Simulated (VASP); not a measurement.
Runs of VASP 6.6.1 on Mn. The structure is that of space group Fm-3m (No. 225), or close to it. The cells are those of the table. 

```csv
cell,gap on the mesh (eV),pressure (GPa)
"a = 2.494 Å, angles 60.0°, 1 atom",none,0.2
"a = 2.590 Å, angles 60.0°, 1 atom",none,(b)
"a = 2.426 Å, angles 60.0°, 1 atom",none,26.5
"a = 2.461 Å, angles 60.0°, 1 atom",none,11.9
"a = 2.527 Å, angles 60.0°, 1 atom",none,-9.3
"a = 2.390 Å, angles 60.0°, 1 atom",none,(a)
"a = 2.559 Å, angles 60.0°, 1 atom",none,-16.8
```

Alike in all rows: task single point; level RPBE; potentials or basis VASP PAW PBE potentials, release 64 (Mn_pv); no spin polarisation; k mesh 17 × 17 × 17; cutoff (eV) 520; smearing fermi-dirac 0.1 eV.

Estimate the missing entries.

(a) 44.8; (b) -22.8.

Caveats: the PAW data sets were made with another functional, which shifts forces and pressure a little; the run has no spin polarisation.

A gap of «none» marks levels without a gap at the run's occupations.

Timing: 7 timed runs behind this (RPBE single point) needed 13 to 20 s of wall time each (median 16 s), on one MPI rank of AMD EPYC 7R13 (Zen 3). Launch command: `mpirun -np 1 vasp_std > vasp.out`. The hosts were shared with other jobs, which can slow a run.
